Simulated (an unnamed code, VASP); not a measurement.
AlFe in VASP and in the unnamed code

```
CELL_PARAMETERS angstrom
2.84551 0.00000 0.00000
0.00000 2.84551 0.00000
0.00000 0.00000 2.84551
ATOMIC_POSITIONS crystal
Al 0.00000 0.00000 0.00000
Fe 0.50000 0.50000 0.50000
```

Alike in both runs: task single point; functional PBE; k mesh 14 × 14 × 14; occupations fermi-dirac, width 0.08 eV; collinear spin.

```csv
,VASP,unnamed code
version,VASP 6.6.1,unnamed code
potentials or method,"VASP PAW PBE potentials, release 64 (Al, Fe), cutoff 520 eV","all-electron LAPW, scalar-relativistic"
```

The unnamed code gave:

- pressure (GPa): 5.8
- net moment per atom (μB): 0.33
- size of the moment on the site where the two differ most (μB): 0.71

**Question.** Which values does VASP return?

**Answer.** Pressure (GPa): 5.8; net moment per atom (μB): 0.33; size of the moment on the site where the two differ most (μB): 0.69.

Site moments also hang on the region over which each program counts them. The unnamed code ran all-electron here, and VASP with PAW potentials.

How long it took:

|  | VASP | unnamed code |
| --- | --- | --- |
| wall time | not given | 52 s |
| run on | 1 core | 1 thread |
| processor | Intel Xeon Platinum 8259CL (Skylake/Cascade Lake) | not recorded |
| launch command | `mpirun -np 1 vasp_std > vasp.out` | `dft run input.yaml --threads 1 --pin off --max-ram 3072MiB --backend cpu --events-out ev --progress --plain --runs-dir out` |

Each run was timed once on a shared host, so it is rough. A run may also have computed things that aren't shown. The unnamed code was a development build.
